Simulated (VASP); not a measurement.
P:

```
P
1.0
    -1.51489    1.51489    1.51489
     1.51489   -1.51489    1.51489
     1.51489    1.51489   -1.51489
P
1
Direct
  0.00000 0.00000 0.00000
```

This isn't the form of P at room conditions, which is orthorhombic.

```yaml
Program: VASP 6.6.1
Task: relaxation of cell and atoms
Functional: r2SCAN
Potentials_or_basis: VASP PAW PBE potentials, release 64 (P)
Cutoff: 600 eV
k_mesh: 26 × 26 × 26
Occupations: gaussian, width 0.1 eV
Spin: no spin polarisation
```

At the start: pressure 2.9 GPa; volume 13.91 Å³/atom.

**Question.** Where does the relaxation end?

**Answer.** Over 3 steps the energy falls by 3.8 meV/atom and the volume is 14.33 Å³/atom (+3.1 %); space group Im-3m (No. 229, to 0.1 Å) before and after.

Step by step:
```csv
step,energy change (eV),largest force (eV/Å),pressure (GPa),volume (Å³)
1,0.0000,0.0000,2.93,13.91
2,-0.0037,0.0000,-0.59,14.42
3,-0.0038,0.0000,0.01,14.33
```

Final structure:
```cif
data_structure
_symmetry_space_group_name_H-M 'P 1'
_symmetry_Int_Tables_number 1
_cell_length_a 2.6504
_cell_length_b 2.6504
_cell_length_c 2.6504
_cell_angle_alpha 109.471
_cell_angle_beta 109.471
_cell_angle_gamma 109.471
_cell_volume 14.33
loop_
_atom_site_label
_atom_site_type_symbol
_atom_site_fract_x
_atom_site_fract_y
_atom_site_fract_z
_atom_site_occupancy
P1 P 0.00000 0.00000 0.00000 1
```

Caveat: the PAW data sets were made with another functional, which shifts forces and pressure a little; an odd number of electrons without spin polarisation forces a metal; a magnetic or distorted state may lie lower.

Run time: the r2SCAN cell relaxation behind this took 10 min on one MPI rank of Intel Xeon 8259CL. Command: `mpirun -np 1 vasp_std > vasp.out`. The host was shared with other jobs.
